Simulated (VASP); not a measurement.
InP, 2 atoms in the cell. It takes space group F-43m (No. 216, cubic). The conventional cell has a = 5.827 Å, b = 5.827 Å, c = 5.827 Å, α = 90.00°, β = 90.00°, γ = 90.00°. Within 3.3 Å of In (site symmetry -43m) lie 4 P at 2.52 Å. Within 3.3 Å of P (site symmetry -43m) lie 4 In at 2.52 Å. 

| Quantity | Value |
| --- | --- |
| Program | VASP 6.6.1 |
| Task | elastic constants |
| Functional | LDA |
| Potentials or basis | VASP PAW LDA potentials, release 64 (In_d, P) |
| Cutoff | 600 eV |
| k mesh | 10 × 10 × 10 |
| Occupations | gaussian, width 0.01 eV |
| Spin | no spin polarisation |
| Dipole correction | no |
| Ions in elastic constants | relaxed |
| Further INCAR settings | ALGO = Normal; EDIFF = 1e-08; IBRION = 6; POTIM = 0.015; NSW = 1; ISIF = 3 |

Potentials or basis: VASP PAW LDA potentials, release 64 (In_d, P).

Command:

```console
$ cat potpaw_LDA.64/In_d/POTCAR potpaw_LDA.64/P/POTCAR > POTCAR
$ mpirun -np 1 vasp_std > vasp.out
```

Hardware: 1 thread of Oxide Virtual Turin-like Processor, on a shared host.

Question: Estimate the wall time of this run.

Answer: Wall time 36 min on 1 thread of Oxide Virtual Turin-like Processor, on a shared host, peak memory 0.45 GiB. Counts: scf iterations 177, k points 47.
